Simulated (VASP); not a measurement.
**Zr: single point with RPBE**

The system is Zr.

```xyz
2
Lattice="3.3459 0.0000 0.0000 -1.6729 2.8976 0.0000 0.0000 0.0000 5.3353" Properties=species:S:1:pos:R:3 pbc="T T T"
Zr    0.0000    1.9317    1.3338
Zr    1.6729    0.9659    4.0014
```

```yaml
Program: VASP 6.6.1
Task: single point
Functional: RPBE
Potentials_or_basis: VASP PAW PBE potentials, release 64 (Zr_sv)
Cutoff: 520 eV
k_mesh: 18 × 18 × 10
Occupations: fermi-dirac, width 0.05 eV
Spin: collinear spin
Starting_moments: "[1.0, 1.0] μB"
Dipole_correction: no
Further_INCAR_settings: ALGO = Normal; EDIFF = 1e-06; NBANDS = 23
```

| Item | Value |
| --- | --- |
| Pressure | -6.0 GPa |
| Band gap on the k mesh | zero (filled and empty bands overlap) |
| Net moment | 0.00 μB per cell |
| Valence electrons inside the program's atomic spheres | Zr 9.70 |

Stress tensor (GPa, compression positive):
```
-5.95  0.00  0.00
 0.00 -5.95  0.00
 0.00  0.00 -6.14
```

Levels at points of the mesh, in eV from the Fermi level:
Spin up:
| k point | band 9 | band 10 | band 11 | band 12 | band 13 | band 14 | band 15 | band 16 |
| --- | --- | --- | --- | --- | --- | --- | --- | --- |
| (0.00, 0.00, 0.00) | -5.45 | -2.76 | 0.79 | 0.84 | 0.84 | 0.95 | 1.43 | 1.43 |
| (0.50, 0.00, 0.00) | -2.37 | -2.22 | -1.85 | -0.41 | 0.56 | 0.67 | 1.28 | 4.31 |
| (0.00, 0.00, 0.50) | -3.87 | -3.87 | 0.05 | 0.05 | 0.76 | 0.76 | 0.76 | 0.76 |
| (0.50, 0.00, 0.50) | -2.57 | -2.57 | -0.88 | -0.88 | 1.27 | 1.27 | 2.01 | 2.01 |
Spin down:
```csv
k point,band 10,band 11,band 12,band 13,band 14,band 15
"(0.00, 0.00, 0.00)",-2.76,0.79,0.84,0.84,0.95,1.43
"(0.50, 0.00, 0.00)",-2.22,-1.85,-0.41,0.56,0.67,1.28
"(0.00, 0.00, 0.50)",-3.87,0.05,0.05,0.76,0.76,0.76
"(0.50, 0.00, 0.50)",-2.57,-0.88,-0.88,1.27,1.27,2.01
```

Wall time 7.1 min on 1 thread of Intel(R) Xeon(R) Platinum 8259CL CPU @ 2.50GHz (Skylake/Cascade Lake) (shared host), peak memory 0.46 GiB.

Caveat: the cell stands under tension; the PAW data sets were made with another functional, which shifts forces and pressure a little.
